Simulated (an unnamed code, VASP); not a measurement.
## Two plane-wave programs on BaTiO3

File INCAR:

```
SYSTEM = BaTiO3
  PREC = Accurate
  ENCUT = 520
  EDIFF = 1E-6
  ISMEAR = 0
  SIGMA = 0.02
  LREAL = .FALSE.
  LASPH = .TRUE.
  NELM = 100
  ALGO = Normal
  ISIF = 2
  LWAVE = .FALSE.
  LCHARG = .FALSE.
  GGA = PE
  NBANDS = 28
```

KPOINTS

```
Automatic mesh
0
G
  8 8 8
  0 0 0
```

File POSCAR:

```
BaTiO3
1.0
    4.0192509343      0.0000000000      0.0000000000
    0.0000000000      4.0192509343      0.0000000000
    0.0000000000      0.0000000000      4.0192509343
Ba Ti O
1 1 3
Direct
    0.5000000000      0.5000000000      0.5000000000
    0.0000000000      0.0000000000      0.0000000000
    0.5000000000      0.0000000000      0.0000000000
    0.0000000000      0.5000000000      0.0000000000
    0.0000000000      0.0000000000      0.5000000000
```

Input for the unnamed code:

```yaml
crystal:
  lattice:
    - [4.0192509343, 0.0, 0.0]
    - [0.0, 4.0192509343, 0.0]
    - [0.0, 0.0, 4.0192509343]
  atoms:
    - { symbol: Ba, position: [0.5, 0.5, 0.5] }
    - { symbol: Ti, position: [0.0, 0.0, 0.0] }
    - { symbol: O, position: [0.5, 0.0, 0.0] }
    - { symbol: O, position: [0.0, 0.5, 0.0] }
    - { symbol: O, position: [0.0, 0.0, 0.5] }
basis:
  ecutwfc: 420
kpoints:
  mp_grid: { grid: [8, 8, 8] }
hamiltonian:
  xc: pbe
scf:
  occupations: { method: gaussian, width: 0.02 }
output:
  forces: true
  stress: true
  eigenvalues: true
```

Alike in both runs: task single point; functional PBE; k mesh 8 × 8 × 8; occupations gaussian, width 0.02 eV; no spin polarisation.

|  | VASP | unnamed code |
| --- | --- | --- |
| version | VASP 6.6.1 | unnamed code |
| potentials or method | VASP PAW PBE potentials, release 64 (Ba_sv, Ti_sv, O) | scalar-relativistic, plane waves, PAW |
| plane-wave cutoff (eV) | 520 | 420 |
| valence electrons in the cell | 40 | 40 |

|  | VASP | unnamed code | unnamed code less VASP |
| --- | --- | --- | --- |
| gap on the k mesh at the Fermi level (eV) | 1.72 | 1.78 | +0.064 |
| least direct gap on the mesh (eV) | 1.88 | 1.90 | +0.025 |
| pressure (GPa) | 1.7 | 0.0 | -1.72 |

Neither program's run includes spin-orbit coupling.

How long it took:

- unnamed code: 3.5 s of wall time on 1 thread of an Arm Neoverse V2, started by `dft run input.yaml --threads 1 --pin off --max-ram 2560MiB --backend cpu --events-out ev --progress --plain --runs-dir out`.

Each run was timed once on a host shared with other jobs, which can slow it. A run may also have computed things that aren't shown. The unnamed code was a development build.
